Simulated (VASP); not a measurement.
# PbF2 (Immm) in VASP: a series of runs

PbF2 is run at these levels: r2SCAN; tasks: single point.

All numbers are computed with VASP 6.6.1; they aren't measurements. Logs are shortened: lines on timing, memory, paths and dates and some standing lists are left out, and cuts for length are marked.

### 1 The cell of the first run

The structure is orthorhombic, space group Immm (No. 71). The conventional cell has a = 4.095 Å, b = 4.305 Å, c = 5.940 Å, α = 90.00°, β = 90.00°, γ = 90.00°. Pb (site symmetry mmm) has 8 F at 2.53 to 2.62 Å within 3.3 Å. F (site symmetry mm2) has 4 Pb at 2.53 to 2.62 Å and 6 F at 2.97 Å within 3.3 Å.

### 2 Single point, r2SCAN (strain -0.0500 x Voigt [0, 0, 0, 0, 1, 0])

POSCAR reads:

```
PbF2
1.0
   -0.0742462500      2.9698500000      2.9698500000
    2.8956037500      0.0000000000      2.8956037500
    2.9698500000      2.9698500000     -0.0742462500
Pb F
1 2
Direct
    0.0000000000      0.0000000000      0.0000000000
    0.2500000000      0.2500000000      0.2500000000
    0.7500000000      0.7500000000      0.7500000000
```

INCAR.step1 reads:

```
ALGO = Normal
EDIFF = 1E-4
ENCUT = 520
GGA = PE
ISMEAR = 0
LASPH = True
LCHARG = False
LREAL = False
LWAVE = True
NBANDS = 21
NELM = 80
PREC = Accurate
SIGMA = 0.05
```

INCAR.step2 reads:

```
ALGO = Normal
EDIFF = 1E-6
ENCUT = 520
ISIF = 2
ISMEAR = 0
ISTART = 1
LASPH = True
LCHARG = True
LELF = True
LMIXTAU = True
LREAL = False
LVHAR = True
LWAVE = False
METAGGA = R2SCAN
NBANDS = 21
NELM = 80
PREC = Accurate
SIGMA = 0.05
```

KPOINTS reads:

```
k-points
0
Gamma
  8 8 8
```

Potentials or basis: VASP PAW PBE potentials, release 64 (Pb_d, F).

The run is started by

```bash
cat potpaw_PBE.64/Pb_d/POTCAR potpaw_PBE.64/F/POTCAR > POTCAR
cp INCAR.step1 INCAR
mpirun -np 1 vasp_std > vasp.out
cp INCAR.step2 INCAR
mpirun -np 1 vasp_std > vasp.out
```

OUTCAR:

```text
EDIFF = 1E-6
   ENCUT = 520
   ISIF = 2
   ISMEAR = 0
   ISTART = 1
   LASPH = True
   LREAL = False
   METAGGA = R2SCAN
   NELM = 80
   PREC = Accurate

 ion  position               nearest neighbor table
   1  0.000  0.000  0.000-   3 2.53   2 2.53   3 2.53   2 2.53   3 2.62   2 2.62   3 2.62   2 2.62

   2  0.250  0.250  0.250-   1 2.53   1 2.53   1 2.62   1 2.62
   3  0.750  0.750  0.750-   1 2.53   1 2.53   1 2.62   1 2.62

  LATTYP: Found a body centered orthorhombic cell.
 ALAT       =     4.0950020945
 B/A-ratio  =     1.0512820513
 C/A-ratio  =     1.4504754486

  Lattice vectors:

 A1 = (   2.9698500000,  -2.9698500000,  -0.0742462500)
 A2 = (  -2.9698500000,  -2.9698500000,   0.0742462500)
 A3 = (   0.0742462500,   2.9698500000,  -2.9698500000)

Analysis of symmetry for initial positions (statically):
=====================================================================
 Subroutine PRICEL returns:
 Original cell was already a primitive cell.

 Routine SETGRP: Setting up the symmetry group for a
 body centered orthorhombic supercell.

 Subroutine GETGRP returns: Found  8 space group operations
 (whereof  8 operations were pure point group operations)
 out of a pool of  8 trial point group operations.

The static configuration has the point symmetry D_2h.

Analysis of symmetry for dynamics (positions and initial velocities):
=====================================================================
 Subroutine PRICEL returns:
 Original cell was already a primitive cell.

 Routine SETGRP: Setting up the symmetry group for a
 body centered orthorhombic supercell.

 Subroutine GETGRP returns: Found  8 space group operations
 (whereof  8 operations were pure point group operations)
 out of a pool of  8 trial point group operations.

The dynamic configuration has the point symmetry D_2h.

 Subroutine INISYM returns: Found  8 space group operations
 (whereof  8 operations are pure point group operations),
 and found     1 'primitive' translations

----------------------------------------------------------------------------------------

                                     Primitive cell

  volume of cell :      52.3555

  direct lattice vectors                    reciprocal lattice vectors
[... 83 lines left out ...]
   ISPIN  =      1    spin polarized calculation?
   LNONCOLLINEAR =      F non collinear calculations
   LSORBIT =      F    spin-orbit coupling
   LASPH  =      T    aspherical Exc in radial PAW
   ENCUT  =  520.0 eV  38.22 Ry    6.18 a.u.   7.81  7.61  7.81*2*pi/ulx,y,z
   NELM   =     80;   NELMIN=  2; NELMDL=  0     # of ELM steps
   EDIFF  = 0.1E-05   stopping-criterion for ELM
   LREAL  =      F    real-space projection
   EDIFFG = 0.1E-04   stopping-criterion for IOM
   NSW    =      0    number of steps for IOM
   IBRION =     -1    ionic relax: 0-MD 1-quasi-New 2-CG
   NFREE  =      0    steps in history (QN), initial steepest desc. (CG)
   ISIF   =      2    stress and relaxation
   ISYM   =      2    0-nonsym 1-usesym 2-fastsym
   POTIM  = 0.5000    time-step for ionic-motion
   TEBEG  =    0.0;   TEEND  =   0.0 temperature during run
   PSTRESS=    0.0 pullay stress
   NELECT =      28.0000    total number of electrons
   NUPDOWN=      -1.0000    fix difference up-down
   EMIN   =  10.00;   EMAX   =-10.00  energy-range for DOS
   EFERMI =   0.00;   METHOD = LEGACY
   ISMEAR =     0;   SIGMA  =   0.05  broadening in eV -4-tet -1-fermi 0-gaus
   EFERMI_NEDOS =   21; number of points for ismear=-14 and -15
   IALGO  =     38    algorithm
   IMIX   =      4    mixing-type and parameters
     AMIX     =   0.40;   BMIX     =  1.00
     AMIX_MAG =   1.60;   BMIX_MAG =  1.00
  volume/ion in A,a.u.               =      17.45       117.77
  Fermi-wavevector in a.u.,A,eV,Ry     =   1.328842  2.511148 24.025471  1.765822
  Thomas-Fermi vector in A             =   2.458050
   LORBIT       =      0    0 simple, 1 ext, 2 COOP (PROOUT), +10 PAW based schemes
   METAGGA = R2SCAN    functional components
   LHFCALC =     F    Hartree Fock is set to
   AEXX    =    0.0000 exact exchange contribution
   IVDW    =     0    specifies the selected vdW correction
   LEPSILON=     F    determine dielectric tensor
   LRPA    =     F    only Hartree local field effects (RPA)
 non-spin polarized calculation
 Gauss-broadening in eV      SIGMA  =   0.05
  energy-cutoff  :      520.00
  volume of cell :       52.36
 maximum number of plane-waves:      1426
   NGX = 15   NGY = 15   NGZ = 15

 number of electron      28.0000011 magnetization

 Free energy of the ion-electron system (eV)
  ---------------------------------------------------
  ext. energy  EPLUGINS =         0.00000000
  ---------------------------------------------------
  free energy    TOTEN  =       -70.14790343 eV

  energy without entropy =      -70.14790343  energy(sigma->0) =      -70.14790343

 E-fermi :   1.7622     XC(G=0):  -9.9785

 val. band max:        1.4564032994   @ k =   0.2500  -0.3750   0.2500
 cond. band min:       6.3685070000   @ k =   0.5000   0.5000   0.0000
 fundamental gap:      4.9121037007
 Fermi energy:         1.7622112734

 k-point     1 :       0.0000    0.0000    0.0000
  band No.  band energies     occupation
      1     -20.9062      2.00000
      2     -20.3271      2.00000
      3     -13.4237      2.00000
      4     -13.4190      2.00000
      5     -13.4119      2.00000
      6     -13.3702      2.00000
[... 565 lines left out ...]
     20      17.6473      0.00000
     21      18.5488      0.00000

 [... further k-points ...]

------------------------ aborting loop because EDIFF is reached ----------------------------------------

  FORCE on cell =-STRESS in cart. coord.  units (eV):
  Direction    XX          YY          ZZ          XY          YZ          ZX
  --------------------------------------------------------------------------------------
  -------------------------------------------------------------------------------------
  Total       -0.1813523     -0.1738247     -0.1813523     -0.0000000      0.0000000      0.5465943
  in kB       -5.5497278     -5.3193684     -5.5497278     -0.0000000      0.0000000     16.7268322
  external PRESSURE =      -5.4729413 kB  Pullay stress =       0.0000000 kB

 VOLUME and BASIS-vectors are now :
 -----------------------------------------------------------------------------
  energy-cutoff  :      520.00
  volume of cell :       52.36
      direct lattice vectors                 reciprocal lattice vectors
    -0.074246250  2.969850000  2.969850000    -0.164252362  0.168358671  0.164252362
     2.895603750  0.000000000  2.895603750     0.172675560 -0.168358671  0.172675560
     2.969850000  2.969850000 -0.074246250     0.164252362  0.168358671 -0.164252362

 POSITION                                       TOTAL-FORCE (eV/Angst)
 -----------------------------------------------------------------------------------
      0.00000      0.00000      0.00000         0.000000     -0.000000     -0.000000
      1.44780      1.48493      1.44780        -0.000000      0.135557      0.000000
      4.34341      4.45477      4.34341        -0.000000     -0.135557      0.000000
 -----------------------------------------------------------------------------------
    total drift:                                0.000000     -0.000000      0.000000

  FREE ENERGIE OF THE ION-ELECTRON SYSTEM (eV)
  ---------------------------------------------------
  free  energy   TOTEN  =       -70.1479034284 eV

  energy  without entropy=      -70.1479034284  energy(sigma->0) =      -70.14790343
```

OUTCAR.step1:

```text
EDIFF = 1E-4
   ENCUT = 520
   GGA = PE
   ISMEAR = 0
[... 804 lines left out ...]
      0.00000      0.00000      0.00000         0.000000     -0.000000     -0.000000
      1.44780      1.48493      1.44780         0.000000      0.143317      0.000000
      4.34341      4.45477      4.34341        -0.000000     -0.143317     -0.000000
 -----------------------------------------------------------------------------------
    total drift:                                0.000000     -0.000000      0.000000

  FREE ENERGIE OF THE ION-ELECTRON SYSTEM (eV)
  ---------------------------------------------------
  free  energy   TOTEN  =       -14.3253091324 eV

  energy  without entropy=      -14.3253091324  energy(sigma->0) =      -14.32530913
```

Run time: 2.3 min. Hardware: 1 thread of Intel Xeon 6975P-C (Granite Rapids), shared host; peak memory 0.24 GiB.

Results:

```yaml
Free_energy: -70.1479 eV
Pressure: -0.5 GPa
Largest_force: 0.136 eV/Å
Band_gap_on_the_k_mesh: 4.91 eV (least direct gap 5.06 eV)
```

Forces in eV/Å, atoms in the order of the input:
```
Pb   0.000  0.000  0.000
F    0.000  0.136  0.000
F    0.000 -0.136  0.000
```

Levels at points of the mesh, in eV from the valence-band top:
| k point | band 10 | band 11 | band 12 | band 13 | band 14 | band 15 | band 16 | band 17 | band 18 | band 19 |
| --- | --- | --- | --- | --- | --- | --- | --- | --- | --- | --- |
| (0.00, 0.00, 0.00) | -2.60 | -2.58 | -2.21 | -2.13 | -2.04 | 6.94 | 7.29 | 7.64 | 10.66 | 15.88 |
| (0.50, 0.00, 0.00) | -2.83 | -2.75 | -2.30 | -2.29 | -0.12 | 5.24 | 8.09 | 8.50 | 13.46 | 14.20 |
| (0.00, 0.50, 0.00) | -2.86 | -2.77 | -2.31 | -2.30 | -0.02 | 5.50 | 7.93 | 8.33 | 13.37 | 13.96 |
| (0.50, 0.50, 0.00) | -3.67 | -1.73 | -1.72 | -1.72 | -0.14 | 4.91 | 8.40 | 8.43 | 9.08 | 14.98 |
| (0.50, 0.00, 0.50) | -3.62 | -1.74 | -1.72 | -1.69 | -0.15 | 4.93 | 8.10 | 8.73 | 9.08 | 15.00 |

Caveat: the cell differs from its parent crystal (strain -0.0500 x Voigt [0, 0, 0, 0, 1, 0]); the PAW data sets were made with another functional, which shifts forces and pressure a little; spin-orbit coupling is left out, which moves the levels of the heavy elements. A k mesh can miss the band edges.

### 3 Single point, r2SCAN (strain +0.0250 x Voigt [0, 0, 0, 0, 1, 0])

POSCAR reads:

```
PbF2
1.0
    0.0371231250      2.9698500000      2.9698500000
    3.0069731250      0.0000000000      3.0069731250
    2.9698500000      2.9698500000      0.0371231250
Pb F
1 2
Direct
    0.0000000000      0.0000000000      0.0000000000
    0.2500000000      0.2500000000      0.2500000000
    0.7500000000      0.7500000000      0.7500000000
```

INCAR.step1 reads:

```
SYSTEM = PbF2
PREC = Accurate ; ENCUT = 520
ISMEAR = 0 ; SIGMA = 0.05
LREAL = .FALSE. ; LASPH = .TRUE.
NELM = 60 ; NBANDS = 21
GGA = PE ; ALGO = Normal
EDIFF = 1E-4 ; LWAVE = .TRUE.
LCHARG = .FALSE.
```

INCAR.step2 reads:

```
SYSTEM = PbF2
PREC = Accurate ; ENCUT = 520
EDIFF = 1E-6 ; ISMEAR = 0
SIGMA = 0.05 ; LREAL = .FALSE.
LASPH = .TRUE. ; NELM = 60
ALGO = Normal ; ISIF = 2
LWAVE = .FALSE. ; LCHARG = .FALSE.
METAGGA = R2SCAN ; LMIXTAU = .TRUE.
NBANDS = 21 ; ISTART = 1
```

KPOINTS reads:

```
Automatic mesh
0
G
  8 8 8
  0 0 0
```

Potentials or basis: VASP PAW PBE potentials, release 64 (Pb_d, F).

The run is started by

```bash
cat potpaw_PBE.64/Pb_d/POTCAR potpaw_PBE.64/F/POTCAR > POTCAR
cp INCAR.step1 INCAR
mpirun -np 1 vasp_std > vasp.out
cp INCAR.step2 INCAR
mpirun -np 1 vasp_std > vasp.out
```

OUTCAR:

```text
SYSTEM = PbF2
   PREC = Accurate
   ENCUT = 520
   EDIFF = 1E-6
   ISMEAR = 0
   LREAL = .FALSE.
   LASPH = .TRUE.
   NELM = 60
   ISIF = 2
   METAGGA = R2SCAN
   ISTART = 1

 ion  position               nearest neighbor table
   1  0.000  0.000  0.000-   3 2.55   3 2.55   2 2.55   2 2.55   3 2.59   3 2.59   2 2.59   2 2.59

   2  0.250  0.250  0.250-   1 2.55   1 2.55   1 2.59   1 2.59
   3  0.750  0.750  0.750-   1 2.55   1 2.55   1 2.59   1 2.59

  LATTYP: Found a body centered orthorhombic cell.
 ALAT       =     4.1475021214
 B/A-ratio  =     1.0253164557
 C/A-ratio  =     1.4321149999

  Lattice vectors:

 A1 = (   0.0371231250,  -2.9698500000,   2.9698500000)
 A2 = (  -0.0371231250,  -2.9698500000,  -2.9698500000)
 A3 = (   2.9698500000,   2.9698500000,   0.0371231250)

Analysis of symmetry for initial positions (statically):
=====================================================================
 Subroutine PRICEL returns:
 Original cell was already a primitive cell.

 Routine SETGRP: Setting up the symmetry group for a
 body centered orthorhombic supercell.

 Subroutine GETGRP returns: Found  8 space group operations
 (whereof  8 operations were pure point group operations)
 out of a pool of  8 trial point group operations.

The static configuration has the point symmetry D_2h.

Analysis of symmetry for dynamics (positions and initial velocities):
=====================================================================
 Subroutine PRICEL returns:
 Original cell was already a primitive cell.

 Routine SETGRP: Setting up the symmetry group for a
 body centered orthorhombic supercell.

 Subroutine GETGRP returns: Found  8 space group operations
 (whereof  8 operations were pure point group operations)
 out of a pool of  8 trial point group operations.

The dynamic configuration has the point symmetry D_2h.

 Subroutine INISYM returns: Found  8 space group operations
[... 114 lines left out ...]
   ISMEAR =     0;   SIGMA  =   0.05  broadening in eV -4-tet -1-fermi 0-gaus
   EFERMI_NEDOS =   21; number of points for ismear=-14 and -15
   IALGO  =     38    algorithm
   IMIX   =      4    mixing-type and parameters
     AMIX     =   0.40;   BMIX     =  1.00
     AMIX_MAG =   1.60;   BMIX_MAG =  1.00
  volume/ion in A,a.u.               =      17.46       117.83
  Fermi-wavevector in a.u.,A,eV,Ry     =   1.328635  2.510756 24.017962  1.765270
  Thomas-Fermi vector in A             =   2.457858
   LORBIT       =      0    0 simple, 1 ext, 2 COOP (PROOUT), +10 PAW based schemes
   METAGGA = R2SCAN    functional components
   LHFCALC =     F    Hartree Fock is set to
   AEXX    =    0.0000 exact exchange contribution
   IVDW    =     0    specifies the selected vdW correction
   LEPSILON=     F    determine dielectric tensor
   LRPA    =     F    only Hartree local field effects (RPA)
 non-spin polarized calculation
 Gauss-broadening in eV      SIGMA  =   0.05
  energy-cutoff  :      520.00
  volume of cell :       52.38
 maximum number of plane-waves:      1424
   NGX = 15   NGY = 15   NGZ = 15

 number of electron      28.0000010 magnetization

 Free energy of the ion-electron system (eV)
  ---------------------------------------------------
  ext. energy  EPLUGINS =         0.00000000
  ---------------------------------------------------
  free energy    TOTEN  =       -70.15802843 eV

  energy without entropy =      -70.15802843  energy(sigma->0) =      -70.15802843

 E-fermi :   1.6482     XC(G=0):  -9.9767

 val. band max:        1.4361470476   @ k =  -0.2500   0.5000   0.2500
 cond. band min:       6.3653710661   @ k =   0.5000   0.5000   0.0000
 fundamental gap:      4.9292240185
 Fermi energy:         1.6482155292

 k-point     1 :       0.0000    0.0000    0.0000
  band No.  band energies     occupation
      1     -20.9030      2.00000
      2     -20.3240      2.00000
      3     -13.4276      2.00000
      4     -13.4249      2.00000
      5     -13.4216      2.00000
      6     -13.3772      2.00000
[... 565 lines left out ...]
     20      17.7441      0.00000
     21      18.7818      0.00000

 [... further k-points ...]

------------------------ aborting loop because EDIFF is reached ----------------------------------------

  FORCE on cell =-STRESS in cart. coord.  units (eV):
  Direction    XX          YY          ZZ          XY          YZ          ZX
  --------------------------------------------------------------------------------------
  -------------------------------------------------------------------------------------
  Total       -0.2385247     -0.2364511     -0.2385247      0.0000000      0.0000000     -0.2718491
  in kB       -7.2958885     -7.2324632     -7.2958885      0.0000000      0.0000000     -8.3152033
  external PRESSURE =      -7.2747467 kB  Pullay stress =       0.0000000 kB

 VOLUME and BASIS-vectors are now :
 -----------------------------------------------------------------------------
  energy-cutoff  :      520.00
  volume of cell :       52.38
      direct lattice vectors                 reciprocal lattice vectors
     0.037123125  2.969850000  2.969850000    -0.170489794  0.168358671  0.170489794
     3.006973125  0.000000000  3.006973125     0.166280169 -0.168358671  0.166280169
     2.969850000  2.969850000  0.037123125     0.170489794  0.168358671 -0.170489794

 POSITION                                       TOTAL-FORCE (eV/Angst)
 -----------------------------------------------------------------------------------
      0.00000      0.00000      0.00000        -0.000000      0.000000     -0.000000
      1.50349      1.48493      1.50349        -0.000000     -0.066604     -0.000000
      4.51046      4.45477      4.51046         0.000000      0.066604      0.000000
 -----------------------------------------------------------------------------------
    total drift:                                0.000000     -0.000000      0.000000

  FREE ENERGIE OF THE ION-ELECTRON SYSTEM (eV)
  ---------------------------------------------------
  free  energy   TOTEN  =       -70.1580284346 eV

  energy  without entropy=      -70.1580284346  energy(sigma->0) =      -70.15802843
```

OUTCAR.step1:

```text
SYSTEM = PbF2
   PREC = Accurate
   ENCUT = 520
   ISMEAR = 0
   LREAL = .FALSE.
   LASPH = .TRUE.
   NELM = 60
[... 802 lines left out ...]
      0.00000      0.00000      0.00000         0.000000      0.000000      0.000000
      1.50349      1.48493      1.50349         0.000000     -0.070860      0.000000
      4.51046      4.45477      4.51046        -0.000000      0.070860     -0.000000
 -----------------------------------------------------------------------------------
    total drift:                                0.000000     -0.000000      0.000000

  FREE ENERGIE OF THE ION-ELECTRON SYSTEM (eV)
  ---------------------------------------------------
  free  energy   TOTEN  =       -14.3357880110 eV

  energy  without entropy=      -14.3357880110  energy(sigma->0) =      -14.33578801
```

OSZICAR.step1:

```text
N       E                     dE             d eps       ncg     rms          rms(c)
DAV:   1     0.301664249130E+03    0.30166E+03   -0.14633E+04  4013   0.153E+03
DAV:   2     0.113447872967E+02   -0.29032E+03   -0.27291E+03  4240   0.427E+02
DAV:   3    -0.154734193107E+02   -0.26818E+02   -0.26477E+02  4683   0.139E+02
DAV:   4    -0.162558703037E+02   -0.78245E+00   -0.78183E+00  4623   0.248E+01
DAV:   5    -0.162826676383E+02   -0.26797E-01   -0.26796E-01  5092   0.485E+00    0.801E+00
DAV:   6    -0.143416601295E+02    0.19410E+01   -0.87753E+00  5381   0.232E+01    0.266E+00
DAV:   7    -0.143409658156E+02    0.69431E-03   -0.46330E-01  4210   0.408E+00    0.157E+00
DAV:   8    -0.143382133299E+02    0.27525E-02   -0.10523E-01  4240   0.355E+00    0.557E-01
DAV:   9    -0.143346503123E+02    0.35630E-02   -0.20537E-02  5352   0.107E+00    0.103E-01
DAV:  10    -0.143358056703E+02   -0.11554E-02   -0.15952E-03  4135   0.348E-01    0.340E-02
DAV:  11    -0.143357880110E+02    0.17659E-04   -0.12760E-04  3847   0.996E-02
   1 F= -.14335788E+02 E0= -.14335788E+02  d E =-.116202E-17
```

Run time: 1.9 min. Hardware: 1 thread of Intel Xeon 6975P-C (Granite Rapids), shared host; peak memory 0.24 GiB.

Results:

```
Free energy            : -70.1580 eV
Pressure               : -0.7 GPa
Largest force          : 0.067 eV/Å
Band gap on the k mesh : 4.93 eV (least direct gap 5.07 eV)
```

Forces in eV/Å, atoms in the order of the input:
```
Pb   0.000  0.000  0.000
F    0.000 -0.067  0.000
F    0.000  0.067  0.000
```

Caveat: the cell differs from its parent crystal (strain +0.0250 x Voigt [0, 0, 0, 0, 1, 0]); the PAW data sets were made with another functional, which shifts forces and pressure a little; spin-orbit coupling is left out, which moves the levels of the heavy elements. A k mesh can miss the band edges.

(Part 1 of 2 ends here.)
